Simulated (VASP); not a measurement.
# TiO2 in VASP: single point with PBE+D3(BJ)

Aim: the single point of TiO2 with PBE+D3(BJ).

Everything below comes from runs of VASP 6.6.1. Logs are shortened: lines on timing, memory, paths and dates and some standing lists are left out, and cuts for length are marked.

## Step 1: The cell of the first run

The cell holds a slab with vacuum, 3 atoms: a = 2.878 Å, b = 2.878 Å, c = 32.000 Å, α = 90.00°, β = 90.00°, γ = 120.00°.

## Step 2: Single point, PBE+D3(BJ)

INCAR

```
SYSTEM = TiO2
ALGO = Normal
DIPOL = 0.5 0.5 0.500
EDIFF = 1E-6
ENCUT = 1000
GGA = PE
GGA_COMPAT = .FALSE.
IDIPOL = 3
ISIF = 2
ISMEAR = 0
IVDW = 12
LASPH = .TRUE.
LCHARG = .FALSE.
LDIPOL = .TRUE.
LREAL = .FALSE.
LWAVE = .FALSE.
NBANDS = 19
NELM = 120
NELMDL = -8
PREC = Accurate
SIGMA = 0.02
```

KPOINTS

```
k-points
0
G
  9 9 1
  0 0 0
```

POSCAR

```
TiO2
1.0
    2.8780000000      0.0000000000      0.0000000000
   -1.4390000000      2.4924211121      0.0000000000
    0.0000000000      0.0000000000     32.0000000000
Ti O
1 2
Direct
    0.0000000000      0.0000000000      0.5000000000
    0.3333333333      0.6666666667      0.5315937500
    0.6666666667      0.3333333333      0.4684062500
```

Potentials or basis: VASP PAW PBE potentials, release 64 (Ti_sv, O_h).

Run with:

```console
$ cat potpaw_PBE.64/Ti_sv/POTCAR potpaw_PBE.64/O_h/POTCAR > POTCAR
$ mpirun -np 1 vasp_std > vasp.out
```

OUTCAR:

```text
SYSTEM = TiO2
   EDIFF = 1E-6
   ENCUT = 1000
   GGA = PE
   ISIF = 2
   ISMEAR = 0
   IVDW = 12
   LASPH = .TRUE.
   LREAL = .FALSE.
   NELM = 120
   NELMDL = -8
   PREC = Accurate
 IVDW          = 12

 ion  position               nearest neighbor table
   1  0.000  0.000  0.500-   2 1.95   3 1.95   3 1.95   2 1.95   3 1.95   2 1.95
   2  0.333  0.667  0.532-   1 1.95   1 1.95   1 1.95
   3  0.667  0.333  0.468-   1 1.95   1 1.95   1 1.95

  LATTYP: Found a hexagonal cell.
 ALAT       =     2.8780000000
 C/A-ratio  =    11.1188325226

  Lattice vectors:

 A1 = (   2.8780000000,   0.0000000000,   0.0000000000)
 A2 = (  -1.4390000000,   2.4924211121,   0.0000000000)
 A3 = (   0.0000000000,   0.0000000000,  32.0000000000)

Analysis of symmetry for initial positions (statically):
=====================================================================
 Subroutine PRICEL returns:
 Original cell was already a primitive cell.

 Routine SETGRP: Setting up the symmetry group for a
 hexagonal supercell.

 Subroutine GETGRP returns: Found 12 space group operations
 (whereof 12 operations were pure point group operations)
 out of a pool of 24 trial point group operations.

The static configuration has the point symmetry D_3d.

Analysis of symmetry for dynamics (positions and initial velocities):
=====================================================================
 Subroutine PRICEL returns:
 Original cell was already a primitive cell.

 Routine SETGRP: Setting up the symmetry group for a
 hexagonal supercell.

 Subroutine GETGRP returns: Found 12 space group operations
 (whereof 12 operations were pure point group operations)
 out of a pool of 24 trial point group operations.

The dynamic configuration has the point symmetry D_3d.

 Subroutine INISYM returns: Found 12 space group operations
 (whereof 12 operations are pure point group operations),
 and found     1 'primitive' translations

----------------------------------------------------------------------------------------

                                     Primitive cell

  volume of cell :     229.5420

  direct lattice vectors                    reciprocal lattice vectors
     2.878000000  0.000000000  0.000000000     0.347463516  0.200608155  0.000000000
    -1.439000000  2.492421112  0.000000000     0.000000000  0.401216309  0.000000000
     0.000000000  0.000000000 32.000000000     0.000000000  0.000000000  0.031250000
[... 71 lines left out ...]
   ENCUT  = 1000.0 eV  73.50 Ry    8.57 a.u.   7.42  7.42 82.51*2*pi/ulx,y,z
   NELM   =    120;   NELMIN=  2; NELMDL= -8     # of ELM steps
   EDIFF  = 0.1E-05   stopping-criterion for ELM
   LREAL  =      F    real-space projection
[... 7 lines left out ...]
   TEBEG  =    0.0;   TEEND  =   0.0 temperature during run
   PSTRESS=    0.0 pullay stress
   NELECT =      24.0000    total number of electrons
   NUPDOWN=      -1.0000    fix difference up-down
   EMIN   =  10.00;   EMAX   =-10.00  energy-range for DOS
   EFERMI =   0.00;   METHOD = LEGACY
   ISMEAR =     0;   SIGMA  =   0.02  broadening in eV -4-tet -1-fermi 0-gaus
   EFERMI_NEDOS =   21; number of points for ismear=-14 and -15
   IALGO  =     38    algorithm
   IMIX   =      4    mixing-type and parameters
     AMIX     =   0.40;   BMIX     =  1.00
     AMIX_MAG =   1.60;   BMIX_MAG =  1.00
  volume/ion in A,a.u.               =      76.51       516.34
  Fermi-wavevector in a.u.,A,eV,Ry     =   0.771243  1.457438  8.092958  0.594816
  Thomas-Fermi vector in A             =   1.872619
   LORBIT       =      0    0 simple, 1 ext, 2 COOP (PROOUT), +10 PAW based schemes
   GGA     = PE    functional components
   LHFCALC =     F    Hartree Fock is set to
   AEXX    =    0.0000 exact exchange contribution
   IVDW    =    12    specifies the selected vdW correction
   LEPSILON=     F    determine dielectric tensor
   LRPA    =     F    only Hartree local field effects (RPA)
 non-spin polarized calculation
 Gauss-broadening in eV      SIGMA  =   0.02
  energy-cutoff  :     1000.00
  volume of cell :      229.54
 maximum number of plane-waves:     16575
 NGX is ok and might be reduce to    30
   NGX = 15   NGY = 15   NGZ =165

 dipolmoment           0.000000      0.000000     -0.000000 electrons x Angstroem

 number of electron      24.0000002 magnetization

 dipolmoment           0.000000      0.000000      0.000000 electrons x Angstroem

 Free energy of the ion-electron system (eV)
  ---------------------------------------------------
  ext. energy  EPLUGINS =         0.00000000
  ---------------------------------------------------
  free energy    TOTEN  =       -26.37552951 eV

  energy without entropy =      -26.37552951  energy(sigma->0) =      -26.37552951

 E-fermi :  -6.6943     XC(G=0):  -1.8655

 val. band max:       -6.8345973289   @ k =   0.0000   0.0000   0.0000
 cond. band min:      -3.8169866114   @ k =   0.0000   0.0000   0.0000
 fundamental gap:      3.0176107175
 Fermi energy:        -6.6943037602

 k-point     1 :       0.0000    0.0000    0.0000
  band No.  band energies     occupation
      1     -62.8476      2.00000
      2     -39.1375      2.00000
      3     -38.7747      2.00000
      4     -38.7747      2.00000
      5     -24.2925      2.00000
      6     -22.5239      2.00000
[... 241 lines left out ...]
      6     -22.9011      2.00000
[... 11 lines left out ...]
     18       7.8193      0.00000
     19       8.1801      0.00000

------------------------ aborting loop because EDIFF is reached ----------------------------------------

 vacuum level on the upper side and lower side of the slab       (xc-potential included)        -0.008        -0.008

 Edisp (eV)   -0.43394

 E8    (eV) :    -0.1813

  FORCE on cell =-STRESS in cart. coord.  units (eV):
  Direction    XX          YY          ZZ          XY          YZ          ZX
  --------------------------------------------------------------------------------------
  -------------------------------------------------------------------------------------
  Total       3.62361     3.62361     0.10786    -0.00000     0.00000     0.00000
  in kB      25.29238    25.29238     0.75285    -0.00000     0.00000     0.00000
  external pressure =       17.11 kB  Pullay stress =        0.00 kB

 VOLUME and BASIS-vectors are now :
 -----------------------------------------------------------------------------
  energy-cutoff  :     1000.00
  volume of cell :      229.54
      direct lattice vectors                 reciprocal lattice vectors
     2.878000000  0.000000000  0.000000000     0.347463516  0.200608155  0.000000000
    -1.439000000  2.492421112  0.000000000     0.000000000  0.401216309  0.000000000
     0.000000000  0.000000000 32.000000000     0.000000000  0.000000000  0.031250000

 POSITION                                       TOTAL-FORCE (eV/Angst)
 -----------------------------------------------------------------------------------
      0.00000      0.00000     16.00000        -0.000000      0.000000      0.000000
     -0.00000      1.66161     17.01100        -0.000000      0.000000      0.058185
      1.43900      0.83081     14.98900         0.000000      0.000000     -0.058185
 -----------------------------------------------------------------------------------
    total drift:                                0.000000      0.000000      0.000000

  FREE ENERGIE OF THE ION-ELECTRON SYSTEM (eV)
  ---------------------------------------------------
  free  energy   TOTEN  =       -26.8094675156 eV

  energy  without entropy=      -26.8094675156  energy(sigma->0) =      -26.80946752

 vacuum level on the upper side and lower side of the slab         1.748         1.748
```

OSZICAR:

```text
N       E                     dE             d eps       ncg     rms          rms(c)
DAV:   1     0.313337075279E+03    0.31334E+03   -0.14226E+04   528   0.161E+03
DAV:   2     0.531154526649E+02   -0.26022E+03   -0.24895E+03   580   0.322E+02
DAV:   3    -0.285421406501E+02   -0.81658E+02   -0.77369E+02   756   0.149E+02
[... 18 lines left out ...]
DAV:  22    -0.263755001403E+02   -0.26497E-04   -0.12166E-06   568   0.847E-03    0.246E-03
DAV:  23    -0.263755196015E+02   -0.19461E-04   -0.64636E-07   494   0.479E-03    0.196E-03
DAV:  24    -0.263755255407E+02   -0.59391E-05   -0.35831E-07   456   0.737E-03    0.170E-03
DAV:  25    -0.263755288387E+02   -0.32980E-05   -0.12747E-07   426   0.341E-03    0.297E-04
DAV:  26    -0.263755295109E+02   -0.67217E-06   -0.16974E-08   400   0.107E-03
   1 F= -.26809468E+02 E0= -.26809468E+02  d E =-.118833E-24
```

stdout:

```text
POSCAR found type information on POSCAR TiO
 POSCAR found :  2 types and       3 ions
 scaLAPACK will be used
 LDA part: xc-table for (Slater+PW92), standard interpolation
 POSCAR, INCAR and KPOINTS ok, starting setup
 FFT: planning ... GRIDC
 FFT: planning ... GRID_SOFT
 FFT: planning ... GRID
 WAVECAR not read
 entering main loop
```

Wall time 4.2 min (1 thread of Intel Xeon Platinum 8375C at 2.90GHz (Ice Lake), shared host); peak memory 0.69 GiB.

Results:

```yaml
Free_energy: -26.8095 eV
Largest_force: 0.058 eV/Å
Band_gap_on_the_k_mesh: 3.02 eV
Dispersion_energy_per_atom: -0.145 eV
```

Forces in eV/Å, atoms in the order of the input:
```
Ti   0.000  0.000  0.000
O    0.000  0.000  0.058
O    0.000  0.000 -0.058
```
